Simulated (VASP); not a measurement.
Input of a VASP 6.6.1 run:

File INCAR:

```
ALGO = Normal
EDIFF = 1E-6
ENCUT = 600
GGA = PE
GGA_COMPAT = False
ISIF = 2
ISMEAR = -1
LASPH = True
LCHARG = True
LELF = True
LREAL = False
LVHAR = True
LWAVE = False
NBANDS = 21
NELM = 120
PREC = Accurate
SIGMA = 0.1
```

File KPOINTS:

```
k-points
0
Gamma
  7 7 7
```

Contents of POSCAR:

```
Be3Sb
1.0
    4.6172500000      0.0000000000      0.0000000000
    0.0000000000      4.6172500000      0.0000000000
    0.0000000000      0.0000000000      4.6172500000
Be Sb
6 2
Direct
    0.2500000000      0.0000000000      0.5000000000
    0.5000000000      0.7500000000      0.0000000000
    0.7500000000      0.0000000000      0.5000000000
    0.5000000000      0.2500000000      0.0000000000
    0.0000000000      0.5000000000      0.7500000000
    0.0000000000      0.5000000000      0.2500000000
    0.0000000000      0.0000000000      0.0000000000
    0.5000000000      0.5000000000      0.5000000000
```

Potentials or basis: VASP PAW PBE potentials, release 64 (Be, Sb).

Run with:

```bash
$ cat potpaw_PBE.64/Be/POTCAR potpaw_PBE.64/Sb/POTCAR > POTCAR
$ mpirun -np 1 vasp_std > vasp.out
```

**Question.** What does it give for the band gap on the k mesh?

**Answer.** Zero (bands 11 and 12 overlap by 3.41 eV).

**Question.** What does it give for the pressure?

**Answer.** 8.9 GPa.

Caveat: the cell stands under pressure; spin-orbit coupling is left out, which moves the levels of the heavy elements.

Cost: the PBE single point behind this (8 atoms in its input) took 51 s of wall time on one MPI rank of Intel Xeon (Emerald Rapids). The host was shared with other jobs.
